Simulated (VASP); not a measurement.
# Zr5WS2 (an interface model) in VASP: single point with r2SCAN+rVV10

Aim: the single point of Zr5WS2 (an interface model) with r2SCAN+rVV10.

All numbers are computed with VASP 6.6.1; they aren't measurements. Logs are shortened: lines on timing, memory, paths and dates and some standing lists are left out, and cuts for length are marked.

### Step 1. The cell of the first run

The cell holds layers of an interface, 8 atoms: a = 3.170 Å, b = 3.170 Å, c = 30.372 Å, α = 90.00°, β = 90.00°, γ = 120.00°.

### Step 2. Single point, r2SCAN+rVV10

File POSCAR:

```
Zr5WS2
1.0
    3.1699807571      0.0000000000      0.0000000000
   -1.5849903785      2.7452838651      0.0000000000
    0.0000000000      0.0000000000     30.3721072281
Zr S W
5 2 1
Direct
    0.3333333333      0.6666666667      0.2304746242
    0.6666666667      0.3333333333      0.3111669437
    0.3333333333      0.6666666667      0.3980182772
    0.6666666667      0.3333333333      0.4860692617
    0.3333333333      0.6666666667      0.5711713288
    0.6666666667      0.3333333333      0.6321630502
    0.6666666667      0.3333333333      0.7380075837
    0.3333333333      0.6666666667      0.6870062989
```

File INCAR.step1:

```
  PREC = Accurate
  ENCUT = 440
  ISMEAR = 1
  SIGMA = 0.1
  LREAL = False
  LASPH = True
  NELM = 120
  LDIPOL = True
  IDIPOL = 3
  DIPOL = 0.5 0.5 0.507
  NBANDS = 53
  GGA = PE
  ALGO = Normal
  EDIFF = 1E-5
  LWAVE = True
  LCHARG = False
  GGA_COMPAT = False
  NELMDL = -8
```

File INCAR.step2:

```
  PREC = Accurate
  ENCUT = 440
  EDIFF = 1E-6
  ISMEAR = 1
  SIGMA = 0.1
  LREAL = False
  LASPH = True
  NELM = 120
  ALGO = Normal
  ISIF = 2
  LWAVE = False
  LCHARG = False
  LDIPOL = True
  IDIPOL = 3
  DIPOL = 0.5 0.5 0.507
  METAGGA = R2SCAN
  LMIXTAU = True
  LUSE_VDW = True
  IVDW_NL = 2
  BPARAM = 11.95
  CPARAM = 0.0093
  NBANDS = 53
  ISTART = 1
  GGA_COMPAT = False
```

File KPOINTS:

```
regular mesh
0
Gamma
  10 10 1
```

Potentials or basis: VASP PAW PBE potentials, release 64 (Zr_sv, S, W_sv).

Launch:

```sh
> cat potpaw_PBE.64/Zr_sv/POTCAR potpaw_PBE.64/S/POTCAR potpaw_PBE.64/W_sv/POTCAR > POTCAR
> cp INCAR.step1 INCAR
> mpirun -np 1 vasp_std > vasp.out
> cp INCAR.step2 INCAR
> mpirun -np 1 vasp_std > vasp.out
```

OUTCAR:

```text
PREC = Accurate
   ENCUT = 440
   EDIFF = 1E-6
   ISMEAR = 1
   LREAL = False
   LASPH = True
   NELM = 120
   ISIF = 2
   METAGGA = R2SCAN
   IVDW_NL = 2
   BPARAM = 11.95
   ISTART = 1

 ion  position               nearest neighbor table
   1  0.333  0.667  0.230-   2 3.06   2 3.06   2 3.06
   2  0.667  0.333  0.311-   1 3.06   1 3.06   1 3.06   3 3.21   3 3.21   3 3.21
   3  0.333  0.667  0.398-   2 3.21   2 3.21   2 3.21   4 3.24   4 3.24   4 3.24
   4  0.667  0.333  0.486-   5 3.17   5 3.17   5 3.17   3 3.24   3 3.24   3 3.24
   5  0.333  0.667  0.571-   6 2.60   6 2.60   6 2.60   4 3.17   4 3.17   4 3.17   8 3.52
   6  0.667  0.333  0.632-   8 2.47   8 2.47   8 2.47   5 2.60   5 2.60   5 2.60
   7  0.667  0.333  0.738-   8 2.40   8 2.40   8 2.40
   8  0.333  0.667  0.687-   7 2.40   7 2.40   7 2.40   6 2.47   6 2.47   6 2.47   5 3.52

  LATTYP: Found a hexagonal cell.
 ALAT       =     3.1699807571
 C/A-ratio  =     9.5811645418

  Lattice vectors:

 A1 = (   3.1699807571,   0.0000000000,   0.0000000000)
 A2 = (  -1.5849903785,   2.7452838651,   0.0000000000)
 A3 = (   0.0000000000,   0.0000000000,  30.3721072281)

Analysis of symmetry for initial positions (statically):
=====================================================================
 Subroutine PRICEL returns:
 Original cell was already a primitive cell.

 Routine SETGRP: Setting up the symmetry group for a
 hexagonal supercell.

 Subroutine GETGRP returns: Found  6 space group operations
 (whereof  6 operations were pure point group operations)
 out of a pool of 24 trial point group operations.

The static configuration has the point symmetry C_3v.

Analysis of symmetry for dynamics (positions and initial velocities):
=====================================================================
 Subroutine PRICEL returns:
 Original cell was already a primitive cell.

 Routine SETGRP: Setting up the symmetry group for a
 hexagonal supercell.

 Subroutine GETGRP returns: Found  6 space group operations
 (whereof  6 operations were pure point group operations)
 out of a pool of 24 trial point group operations.

The dynamic configuration has the point symmetry C_3v.

 Subroutine INISYM returns: Found  6 space group operations
 (whereof  6 operations are pure point group operations),
 and found     1 'primitive' translations

----------------------------------------------------------------------------------------

                                     Primitive cell

  volume of cell :     264.3132

  direct lattice vectors                    reciprocal lattice vectors
     3.169980757  0.000000000  0.000000000     0.315459328  0.182130528  0.000000000
    -1.584990378  2.745283865  0.000000000     0.000000000  0.364261056  0.000000000
     0.000000000  0.000000000 30.372107228     0.000000000  0.000000000  0.032924946

  length of vectors
     3.169980757  3.169980757 30.372107228     0.364261056  0.364261056  0.032924946

  position of ions in fractional coordinates (direct lattice)
     0.333333333  0.666666667  0.230474624
     0.666666667  0.333333333  0.311166944
     0.333333333  0.666666667  0.398018277
     0.666666667  0.333333333  0.486069262
     0.333333333  0.666666667  0.571171329
     0.666666667  0.333333333  0.632163050
     0.666666667  0.333333333  0.738007584
     0.333333333  0.666666667  0.687006299

  ion indices of the primitive-cell ions
   primitive index   ion index
                 1           1
                 2           2
                 3           3
                 4           4
                 5           5
                 6           6
                 7           7
                 8           8

----------------------------------------------------------------------------------------

 KPOINTS: regular mesh

Automatic generation of k-mesh.
 Grid dimensions read from file:
 generate k-points for:   10   10    1

 Generating k-lattice:

  Cartesian coordinates                     Fractional coordinates (reciprocal lattice)
     0.031545933  0.018213053  0.000000000     0.100000000  0.000000000  0.000000000
     0.000000000  0.036426106  0.000000000     0.000000000  0.100000000  0.000000000
     0.000000000  0.000000000  0.032924946     0.000000000  0.000000000  1.000000000

  Length of vectors
     0.036426106  0.036426106  0.032924946

  Shift w.r.t. Gamma in fractional coordinates (k-lattice)
     0.000000000  0.000000000  0.000000000

 Subroutine IBZKPT returns following result:
 ===========================================

 Found     14 irreducible k-points:

 Following reciprocal coordinates:
            Coordinates               Weight
  0.000000  0.000000  0.000000      1.000000
  0.100000 -0.000000  0.000000      6.000000
  0.200000 -0.000000  0.000000      6.000000
  0.300000  0.000000  0.000000      6.000000
  0.400000  0.000000  0.000000      6.000000
  0.500000  0.000000  0.000000      3.000000
  0.100000  0.100000  0.000000      6.000000
  0.200000  0.100000  0.000000     12.000000
  0.300000  0.100000  0.000000     12.000000
  0.400000  0.100000  0.000000     12.000000
  0.200000  0.200000  0.000000      6.000000
  0.300000  0.200000  0.000000     12.000000
  0.400000  0.200000  0.000000      6.000000
  0.300000  0.300000  0.000000      6.000000
   k-points           NKPTS =     14   k-points in BZ     NKDIM =     14   number of bands    NBANDS=     53
   number of dos      NEDOS =    301   number of ions     NIONS =      8
   total plane-waves  NPLWV = 120960
   dimension x,y,z NGX =    24 NGY =   24 NGZ =  210
   dimension x,y,z NGXF=    48 NGYF=   48 NGZF=  420
   ions per type =               5   2   1
   NGX,Y,Z   is equivalent  to a cutoff of  12.59, 12.59, 11.49 a.u.
   NGXF,Y,Z  is equivalent  to a cutoff of  25.17, 25.17, 22.99 a.u.
 SYSTEM =  unknown system
   PREC   = accura    normal or accurate (medium, high low for compatibility)
   ISTART =      1    job   : 0-new  1-cont  2-samecut
   ICHARG =      0    charge: 1-file 2-atom 10-const
   ISPIN  =      1    spin polarized calculation?
   LNONCOLLINEAR =      F non collinear calculations
   LSORBIT =      F    spin-orbit coupling
   LASPH  =      T    aspherical Exc in radial PAW
   ENCUT  =  440.0 eV  32.34 Ry    5.69 a.u.   5.42  5.42 51.95*2*pi/ulx,y,z
   NELM   =    120;   NELMIN=  2; NELMDL=  0     # of ELM steps
   EDIFF  = 0.1E-05   stopping-criterion for ELM
   LREAL  =      F    real-space projection
   EDIFFG = 0.1E-04   stopping-criterion for IOM
   NSW    =      0    number of steps for IOM
   IBRION =     -1    ionic relax: 0-MD 1-quasi-New 2-CG
   NFREE  =      0    steps in history (QN), initial steepest desc. (CG)
   ISIF   =      2    stress and relaxation
   ISYM   =      2    0-nonsym 1-usesym 2-fastsym
   POTIM  = 0.5000    time-step for ionic-motion
   TEBEG  =    0.0;   TEEND  =   0.0 temperature during run
   PSTRESS=    0.0 pullay stress
   NELECT =      86.0000    total number of electrons
   NUPDOWN=      -1.0000    fix difference up-down
   EMIN   =  10.00;   EMAX   =-10.00  energy-range for DOS
   EFERMI =   0.00;   METHOD = LEGACY
   ISMEAR =     1;   SIGMA  =   0.10  broadening in eV -4-tet -1-fermi 0-gaus
   EFERMI_NEDOS =   21; number of points for ismear=-14 and -15
   IALGO  =     38    algorithm
   IMIX   =      4    mixing-type and parameters
     AMIX     =   0.40;   BMIX     =  1.00
     AMIX_MAG =   1.60;   BMIX_MAG =  1.00
  volume/ion in A,a.u.               =      33.04       222.96
  Fermi-wavevector in a.u.,A,eV,Ry     =   1.125990  2.127813 17.250208  1.267855
  Thomas-Fermi vector in A             =   2.262670
   LORBIT       =      0    0 simple, 1 ext, 2 COOP (PROOUT), +10 PAW based schemes
   METAGGA = R2SCAN    functional components
   LHFCALC =     F    Hartree Fock is set to
   AEXX    =    0.0000 exact exchange contribution
   IVDW_NL    =     2    kernel type
   BPARAM     =11.9500
   IVDW    =     0    specifies the selected vdW correction
   LEPSILON=     F    determine dielectric tensor
   LRPA    =     F    only Hartree local field effects (RPA)
 non-spin polarized calculation
 Methfessel and Paxton  Order N= 1 SIGMA  =   0.10
  energy-cutoff  :      440.00
  volume of cell :      264.31
 maximum number of plane-waves:      5647
 NGX is ok and might be reduce to    24
   NGX = 11   NGY = 11   NGZ =103

 dipolmoment           0.000000      0.000000     -0.051945 electrons x Angstroem

 number of electron      85.9999993 magnetization

 dipolmoment           0.000000      0.000000      0.000655 electrons x Angstroem

 Free energy of the ion-electron system (eV)
  ---------------------------------------------------
  ext. energy  EPLUGINS =         0.00000000
  ---------------------------------------------------
  free energy    TOTEN  =      -181.10814573 eV

  energy without entropy =     -181.10431082  energy(sigma->0) =     -181.10686743

 E-fermi :   4.0507     XC(G=0):  -7.8254

 val. band max:        4.0227924491   @ k =   0.3000   0.0000   0.0000
 cond. band min:       4.0553430491   @ k =   0.2000  -0.0000   0.0000
 fundamental gap:      0.0325506001
 Fermi energy:         4.0506529830

 k-point     1 :       0.0000    0.0000    0.0000
  band No.  band energies     occupation
      1     -73.2521      2.00000
      2     -46.5444      2.00000
      3     -46.4563      2.00000
      4     -46.3115      2.00000
      5     -46.2526      2.00000
      6     -46.1789      2.00000
[... 45 lines left out ...]
     52       5.5751     -0.00000
     53       5.5753     -0.00000

 k-point     2 :       0.1000   -0.0000    0.0000
  band No.  band energies     occupation
      1     -73.2502      2.00000
      2     -46.5324      2.00000
      3     -46.4440      2.00000
      4     -46.2995      2.00000
      5     -46.2426      2.00000
      6     -46.1701      2.00000
[... 45 lines left out ...]
     52       5.4808     -0.00000
     53       5.5289     -0.00000

 k-point     3 :       0.2000   -0.0000    0.0000
  band No.  band energies     occupation
      1     -73.2451      2.00000
      2     -46.5009      2.00000
      3     -46.4116      2.00000
      4     -46.2676      2.00000
      5     -46.2165      2.00000
      6     -46.1474      2.00000
[... 45 lines left out ...]
     52       5.7429     -0.00000
     53       5.9366     -0.00000
[... 505 lines left out ...]
 k-point    13 :       0.4000    0.2000    0.0000
  band No.  band energies     occupation
      1     -73.2303      2.00000
      2     -46.4072      2.00000
      3     -46.3150      2.00000
      4     -46.1698      2.00000
      5     -46.1398      2.00000
      6     -46.0831      2.00000
[... 45 lines left out ...]
     52       6.1647      0.00000
     53       6.7640      0.00000

 k-point    14 :       0.3000    0.3000    0.0000
  band No.  band energies     occupation
      1     -73.2297      2.00000
      2     -46.4035      2.00000
      3     -46.3111      2.00000
      4     -46.1657      2.00000
      5     -46.1368      2.00000
      6     -46.0806      2.00000
[... 45 lines left out ...]
     52       6.0250     -0.00000
     53       6.6293      0.00000

------------------------ aborting loop because EDIFF is reached ----------------------------------------

 vacuum level on the upper side and lower side of the slab       (xc-potential included)         0.093         0.081

  FORCE on cell =-STRESS in cart. coord.  units (eV):
  Direction    XX          YY          ZZ          XY          YZ          ZX
  --------------------------------------------------------------------------------------
  -------------------------------------------------------------------------------------
  Total        3.9558885      3.9558885      0.2023514      0.0000000      0.0000000     -0.0000000
  in kB       23.9792621     23.9792621      1.2265859      0.0000000      0.0000000     -0.0000000
  external PRESSURE =      16.3950367 kB  Pullay stress =       0.0000000 kB

 VOLUME and BASIS-vectors are now :
 -----------------------------------------------------------------------------
  energy-cutoff  :      440.00
  volume of cell :      264.31
      direct lattice vectors                 reciprocal lattice vectors
     3.169980757  0.000000000  0.000000000     0.315459328  0.182130528  0.000000000
    -1.584990378  2.745283865  0.000000000     0.000000000  0.364261056  0.000000000
     0.000000000  0.000000000 30.372107228     0.000000000  0.000000000  0.032924946

 POSITION                                       TOTAL-FORCE (eV/Angst)
 -----------------------------------------------------------------------------------
     -0.00000      1.83019      7.00000        -0.000000     -0.000000     -0.018730
      1.58499      0.91509      9.45080         0.000000     -0.000000      0.003731
     -0.00000      1.83019     12.08865        -0.000000      0.000000      0.036095
      1.58499      0.91509     14.76295         0.000000     -0.000000     -0.033213
     -0.00000      1.83019     17.34768        -0.000000      0.000000     -0.030824
      1.58499      0.91509     19.20012         0.000000     -0.000000     -0.032529
      1.58499      0.91509     22.41485         0.000000     -0.000000      0.014425
     -0.00000      1.83019     20.86583         0.000000      0.000000      0.061044
 -----------------------------------------------------------------------------------
    total drift:                               -0.000000     -0.000001      0.000014

  FREE ENERGIE OF THE ION-ELECTRON SYSTEM (eV)
  ---------------------------------------------------
  free  energy   TOTEN  =      -181.1081457331 eV

  energy  without entropy=     -181.1043108185  energy(sigma->0) =     -181.10686743

 vacuum level on the upper side and lower side of the slab         8.594         8.569
```

Wall time 53 min (1 thread of AMD EPYC 9755, shared host); peak memory 0.85 GiB.

Results:

| Property | Result |
| --- | --- |
| Free energy | -181.1081 eV |
| Largest force | 0.061 eV/Å |
| Band gap on the k mesh | zero (bands 43 and 44 overlap by 0.98 eV) |

Forces in eV/Å, atoms in the order of the input:
```
Zr   0.000  0.000 -0.019
Zr   0.000  0.000  0.004
Zr   0.000  0.000  0.036
Zr   0.000  0.000 -0.033
Zr   0.000  0.000 -0.031
S    0.000  0.000 -0.033
S    0.000  0.000  0.014
W    0.000  0.000  0.061
```

Caveat: the PAW data sets were made with another functional, which shifts forces and pressure a little; spin-orbit coupling is left out, which moves the levels of the heavy elements.

The gap in the log of VASP goes by the Fermi energy; the results here count the filled bands.